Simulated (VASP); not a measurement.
Write the native input for VASP 6.6.1 that does the following.

```yaml
Task: single point
Functional: PBE
Potentials_or_basis: VASP PAW PBE potentials, release 64 (Ti_sv, Te)
Cutoff: 500 eV
k_mesh: 6 × 6 × 6
Occupations: gaussian, width 0.0638 eV
Spin: collinear spin, ferromagnetic start
Starting_moments: "[2.0, 0.0] μB"
Hubbard_terms: Ti d U = 6.27 eV
Dipole_correction: no
Further_INCAR_settings: ALGO = Normal; EDIFF = 1e-06; NBANDS = 20
```

The structure of TiTe lies in POSCAR:

```
TiTe
1.0
    0.0000000000      3.1822459200      3.1822459200
    3.1822459200      0.0000000000      3.1822459200
    3.1822459200      3.1822459200      0.0000000000
Ti Te
1 1
Direct
    0.0000000000      0.0000000000      0.0000000000
    0.2500000000      0.2500000000      0.2500000000
```

One way to write it, as run:

INCAR

```
SYSTEM = TiTe
PREC     = Accurate       ! precision mode
ENCUT    = 500            ! plane-wave cutoff, eV
EDIFF    = 1E-6           ! SCF threshold, eV
ISMEAR   = 0              ! smearing method
SIGMA    = 0.0638         ! smearing width, eV
LREAL    = .FALSE.        ! projectors in reciprocal space
LASPH    = .TRUE.         ! aspherical terms in the spheres
NELM     = 200            ! most SCF steps
ALGO     = Normal         ! electronic algorithm
ISIF     = 2              ! what is computed and relaxed
LWAVE    = .FALSE.        ! write WAVECAR
LCHARG   = .TRUE.         ! write CHGCAR
ISPIN    = 2              ! spin polarisation
MAGMOM   = 2 0            ! initial moments
LORBIT   = 11             ! projections on sites
LMAXMIX  = 4              ! l up to which the mixer works
LDAU     = .TRUE.         ! DFT+U
LDAUTYPE = 2            
LDAUL    = 2 -1           ! shell
LDAUU    = 6.27 0         ! U, eV
LDAUJ    = 0 0          
LDAUPRINT= 1            
GGA      = PE             ! functional
LELF     = .TRUE.         ! ELF
LVHAR    = .TRUE.       
NBANDS   = 20             ! bands
GGA_COMPAT= .FALSE.
```

KPOINTS

```
regular mesh
0
G
  6 6 6
  0 0 0
```

Potentials or basis: VASP PAW PBE potentials, release 64 (Ti_sv, Te).

Launch:

```bash
$ cat potpaw_PBE.64/Ti_sv/POTCAR potpaw_PBE.64/Te/POTCAR > POTCAR
$ mpirun -np 1 vasp_std > vasp.out
```

Results of the run:

```json
{"Pressure": "9.0 GPa", "Band gap on the k mesh": "1.63 eV, indirect (least direct gap 2.04 eV)", "Net moment": "2.00 μB per cell", "Site moments": "Ti +1.73; Te -0.03 μB", "Valence electrons inside the program's atomic spheres": "Ti 10.19; Te 3.60"}
```

Caveat: spin-orbit coupling is left out, which moves the levels of the heavy elements; the U is typed as a test and isn't derived for this compound.

Run time: 2.6 min on 1 thread of Intel Xeon 8259CL (shared host), peak memory 0.25 GiB.
